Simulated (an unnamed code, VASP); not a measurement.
One calculation of BCl2, two programs

```
B Cl
1.0
    15.00000    0.00000    0.00000
     0.00000   15.50000    0.00000
     0.00000    0.00000   16.00000
B Cl
1 2
Direct
  0.49952 0.49946 0.46706
  0.60225 0.50136 0.51516
  0.39823 0.49918 0.51778
```

Alike in both runs: functional r2SCAN; k mesh 1 × 1 × 1; occupations gaussian, width 0.005 eV; collinear spin.

The unnamed code relaxed the structure, and its values are those at the end. VASP's run is a single point on that final structure, the one shown.

|  | VASP | unnamed code |
| --- | --- | --- |
| version | VASP 6.6.1 | unnamed code |
| potentials or method | VASP PAW PBE potentials, release 64 (B, Cl) | scalar-relativistic, plane waves, PAW |
| plane-wave cutoff (eV) | 460 | 500 |
| valence electrons in the cell | 17 | 17 |

VASP gave:

| Property | Result |
| --- | --- |
| gap on the k mesh at the Fermi level (eV) | 2.80 |
| rms of the force components (eV/Å) | 0.040 |
| net moment per atom (μB) | 0.33 |
| size of the moment on the site where the two differ most (μB) | 0.41 |

What did the unnamed code give for the same quantities?

gap on the k mesh at the Fermi level (eV): 2.77; rms of the force components (eV/Å): 0.003; net moment per atom (μB): 0.33; size of the moment on the site where the two differ most (μB): 0.29.

VASP's potentials were made for PBE, not for r2SCAN. Site moments also hang on the region over which each program counts them. With one functional, cell and mesh, what is left measures potentials, basis and numerics.
